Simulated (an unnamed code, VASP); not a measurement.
## Zr3AlN4: VASP beside the unnamed code

```
Zr Al N
1.0
    -2.37741    2.37741    4.75482
     2.37741   -2.37741    4.75482
     2.37741    2.37741   -4.75482
Zr Al N
3 1 4
Direct
  0.25000 0.75000 0.50000
  0.75000 0.25000 0.50000
  0.00000 0.00000 0.00000
  0.50000 0.50000 0.00000
  0.50000 0.00000 0.50000
  0.00000 0.50000 0.50000
  0.25000 0.25000 0.00000
  0.75000 0.75000 0.00000
```

Alike in both runs: task relaxation of cell and atoms; functional PBE; k mesh 6 × 6 × 6; occupations gaussian, width 0.1 eV; no spin polarisation.

```csv
,VASP,unnamed code
version,VASP 6.6.1,unnamed code
potentials or method,"VASP PAW PBE potentials, release 64 (Zr_sv, Al, N)","scalar-relativistic, plane waves, PAW"
plane-wave cutoff (eV),600,420
valence electrons in the cell,59,59
```

|  | VASP | unnamed code | unnamed code less VASP |
| --- | --- | --- | --- |
| gap on the k mesh at the Fermi level, each at its own relaxed structure (eV) | none | none | - |
| relaxed volume (Å³/atom) | 11.46 | 11.48 | +0.020 |
| relaxed length of the cell vector where the two differ most in proportion (Å) | 5.499 | 5.504 | +0.0052 |

A gap of «none» marks a metal or a gap that the smearing closes.

Run times:

- unnamed code: 49 s of wall time on 1 thread of an Arm Neoverse V1, started by `dft run input.yaml --threads 1 --pin off --max-ram 2560MiB --backend cpu --events-out ev --progress --plain --runs-dir out`.

Each time is that of a single run on a host shared with other jobs, which can slow it. The unnamed code's time covers its whole relaxation, of 6 steps. The unnamed code was a development build.
